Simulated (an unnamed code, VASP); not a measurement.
Two plane-wave programs on PdI

INCAR

```
SYSTEM = PdI
PREC = Accurate ; ENCUT = 600
EDIFF = 1E-6 ; ISMEAR = -1
SIGMA = 0.05 ; LREAL = .FALSE.
LASPH = .TRUE. ; NELM = 80
ALGO = Normal ; ISIF = 3
LWAVE = .FALSE. ; LCHARG = .FALSE.
GGA = PE ; IBRION = 2
NSW = 60 ; EDIFFG = -0.005
```

KPOINTS

```
Automatic mesh
0
G
  12 12 12
  0 0 0
```

Contents of POSCAR:

```
PdI
1.0
    3.0866686091      0.0000000000      0.0000000000
    0.0000000000      3.0866686091      0.0000000000
    0.0000000000      0.0000000000      3.0866686091
Pd I
1 1
Direct
    0.0000000000      0.0000000000      0.0000000000
    0.5000000000      0.5000000000      0.5000000000
```

Input for the unnamed code:

```yaml
crystal:
  lattice:
    - [3.0866686091, 0.0, 0.0]
    - [0.0, 3.0866686091, 0.0]
    - [0.0, 0.0, 3.0866686091]
  atoms:
    - { symbol: Pd, position: [0.0, 0.0, 0.0] }
    - { symbol: I, position: [0.5, 0.5, 0.5] }
kpoints:
  mp_grid: { grid: [12, 12, 12] }
scf:
  occupations: { method: fermi_dirac, width: 0.05 }
hamiltonian:
  xc: pbe
  pseudopotentials: { kind: paw }
output:
  forces: true
  stress: true
relax:
  f_tol: 0.005
  max_steps: 40
  cell: {}
```

Alike in both runs: task relaxation of cell and atoms; functional PBE; k mesh 12 × 12 × 12; occupations fermi-dirac, width 0.05 eV; no spin polarisation.

|  | VASP | unnamed code |
| --- | --- | --- |
| version | VASP 6.6.1 | unnamed code |
| potentials or method | VASP PAW PBE potentials, release 64 (Pd, I) | PAW with the unnamed code's default frozen-core files, scalar-relativistic |
| plane-wave cutoff (eV) | 600 | 420 |
| valence electrons in the cell | 17 | 35 |

|  | VASP | unnamed code | unnamed code less VASP |
| --- | --- | --- | --- |
| relaxed volume (Å³/atom) | 22.88 | 22.91 | +0.037 |
| relaxed length of the cell vector where the two differ most in proportion (Å) | 3.577 | 3.578 | +0.0019 |

VASP's potentials hold 17 valence electrons a cell and the unnamed code's 35, so a difference there can come from the potentials and not from the codes.

Spin-orbit coupling is off throughout. Noted on VASP's run: the volume moved by over 15 %.

Time and hardware:

- unnamed code: 24 s of wall time on 1 thread of an Arm Neoverse V2, started by `dft run input.yaml --threads 1 --pin off --max-ram 2048MiB --backend cpu --events-out ev --progress --plain --runs-dir out`.

Each run was timed once on a host shared with other jobs, which can slow it. The unnamed code's time covers its whole relaxation, of 10 steps. The unnamed code was a development build.
